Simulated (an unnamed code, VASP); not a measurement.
Two plane-wave programs on Cu3Sn2

```
Cu Sn
1.0
     3.00627    0.00000    0.00000
    -1.50314    2.60351    0.00000
     0.00000    0.00000   24.14012
Cu Sn
6 4
Direct
  0.33333 0.66667 0.95000
  0.33333 0.66667 0.15000
  0.33333 0.66667 0.35000
  0.66667 0.33333 0.05000
  0.66667 0.33333 0.65000
  0.66667 0.33333 0.85000
  0.33333 0.66667 0.55000
  0.33333 0.66667 0.75000
  0.66667 0.33333 0.25000
  0.66667 0.33333 0.45000
```

Alike in both runs: task single point; functional PBE; k mesh 6 × 6 × 1; occupations gaussian, width 0.1 eV; no spin polarisation.

|  | VASP | unnamed code |
| --- | --- | --- |
| version | VASP 6.6.1 | unnamed code |
| potentials or method | VASP PAW PBE potentials, release 64 (Cu, Sn_d) | scalar-relativistic, plane waves, PAW |
| plane-wave cutoff (eV) | 600 | 420 |
| valence electrons in the cell | 122 | 170 |

VASP gave:

| Property | Result |
| --- | --- |
| gap on the k mesh at the Fermi level (eV) | none |
| pressure (GPa) | 0.8 |
| traceless stress, the component that is largest in VASP (GPa) | -6.44 |
| rms of the force components (eV/Å) | 0.739 |

Q: What did the unnamed code give for the same quantities?

A: gap on the k mesh at the Fermi level (eV): none; pressure (GPa): 0.7; traceless stress, the component that is largest in VASP (GPa): -6.43; rms of the force components (eV/Å): 0.743.

Atom by atom the forces differ by 0.004 eV/Å (rms over components). A gap of «none» marks a metal or a gap that the smearing closes. The functional is the same, so the differences come from potentials, cutoffs and numerics. VASP's potentials hold 122 valence electrons a cell and the unnamed code's 170, so a difference there can come from the potentials and not from the codes.

The k mesh is coarse, so the values compare programs but aren't converged.

Time and hardware:

|  | VASP | unnamed code |
| --- | --- | --- |
| wall time | not given | 4.7 s |
| run on | 1 core | 1 thread |
| processor | virtual AMD Turin | Intel Xeon 6975P-C (Granite Rapids) |
| launch command | `mpirun -np 1 vasp_std > vasp.out` | `dft run input.yaml --threads 1 --pin off --max-ram 2560MiB --backend cpu --events-out ev --progress --plain --runs-dir out` |

Each time is that of a single run on a shared host, so it is rough. A time includes anything else that the run computed. The unnamed code was a development build.
